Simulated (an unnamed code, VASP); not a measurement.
## Mo in VASP and in the unnamed code

The input INCAR:

```
SYSTEM = Mo
ALGO = Normal ; EDIFF = 1E-6
ENCUT = 520 ; GGA = CA
ISIF = 2 ; ISMEAR = -1
LASPH = .True. ; LCHARG = .False.
LREAL = .False. ; LWAVE = .False.
NBANDS = 13 ; NELM = 80
PREC = Accurate ; SIGMA = 0.1
```

The input KPOINTS:

```
k-points
0
Gamma
  4 4 4
  0 0 0
```

The input POSCAR:

```
Mo
1.0
   -1.5565618036      1.5565618036      1.5565618036
    1.5565618036     -1.5565618036      1.5565618036
    1.5565618036      1.5565618036     -1.5565618036
Mo
1
Direct
    0.0000000000      0.0000000000      0.0000000000
```

Input for the unnamed code:

```yaml
crystal:
  lattice:
    - [-1.5565618036, 1.5565618036, 1.5565618036]
    - [1.5565618036, -1.5565618036, 1.5565618036]
    - [1.5565618036, 1.5565618036, -1.5565618036]
  atoms:
    - { symbol: Mo, position: [0.0, 0.0, 0.0] }
hamiltonian:
  xc: lda
  pseudopotentials:
    kind: paw
    paw:
      Mo: "pseudopotentials/Mo.paw"
basis:
  ecutwfc: 420
  fft_grid_basis: typed
kpoints:
  mp_grid: { grid: [4, 4, 4], shift: [0, 0, 0] }
magnetization:
  spin_polarized: false
scf:
  occupations: { method: fermi_dirac, width: 0.1 }
  lower_state_search: "off"
output:
  stress: true
```

Alike in both runs: task single point; functional LDA; k mesh 4 × 4 × 4; occupations fermi-dirac, width 0.1 eV; no spin polarisation.

```csv
,VASP,unnamed code
version,VASP 6.6.1,unnamed code
potentials or method,"VASP PAW LDA potentials, release 64 (Mo_sv), cutoff 520 eV","plane waves (420 eV) with PAW, scalar-relativistic"
valence electrons in the cell,14,14
```

VASP gave:

| Item | Value |
| --- | --- |
| pressure (GPa) | 1.8 |

**Question.** Which values does the unnamed code return?

**Answer.** Pressure (GPa): 0.5.

LDA's correlation is that of Perdew and Zunger in VASP and of Perdew and Wang (1992) in the unnamed code.

The k mesh is coarse, so the values compare programs but aren't converged.

How long it took:

|  | VASP | unnamed code |
| --- | --- | --- |
| wall time | not given | 0.28 s |
| run on | 1 core | 2 threads |
| processor | Intel Xeon 8259CL | Arm Neoverse V1 |
| launch command | `mpirun -np 1 vasp_std > vasp.out` | `dft run input.yaml --threads 2 --pin off --max-ram 5120MiB --backend cpu --events-out ev --progress --plain --runs-dir out` |

Each time is that of a single run on a host shared with other jobs, which can slow it. A run may also have computed things that aren't shown. The unnamed code was a development build.
